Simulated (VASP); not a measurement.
SnC3:

```
C Sn
1.0
     1.56695    0.90468    5.17135
    -1.56695    0.90468    5.17135
     0.00000   -1.80936    5.17135
C Sn
3 1
Direct
  0.01426 0.01426 0.01426
  0.47755 0.47755 0.47755
  0.38333 0.38333 0.38333
  0.87486 0.87486 0.87486
```

Base run:

| Item | Value |
| --- | --- |
| Program | VASP 6.6.1 |
| Functional | PBE |
| Potentials or basis | VASP PAW PBE potentials, release 64 (C, Sn_d) |
| Cutoff | 520 eV |
| k mesh | 10 × 10 × 10 |
| Occupations | fermi-dirac, width 0.02 eV |
| Spin | no spin polarisation |

Its results: band gap on the k mesh zero (filled and empty bands touch); pressure 2.7 GPa; largest force 0.206 eV/Å.

Task: The run is repeated on the same cell with these changes: functional from PBE to r2SCAN. What comes out?

Result: Band gap on the k mesh zero (bands 13 and 14 overlap by 0.03 eV); pressure 0.4 GPa; largest force 0.040 eV/Å.

Caveats: semilocal functionals underestimate gaps, and a narrow one can read as zero; spin-orbit coupling is left out, which moves the levels of the heavy elements; the PAW data sets were made with another functional, which shifts forces and pressure a little (at least some runs).

Wall-clock times with 4 atoms in the input: PBE single point, 8.1 min; r2SCAN single point, 35 min. They ran on one MPI rank of AMD EPYC 7R43 (Zen 3). Launch command: `mpirun -np 1 vasp_std > vasp.out`. Each time covers all that its run computed. The hosts were shared with other jobs, which can slow a run.
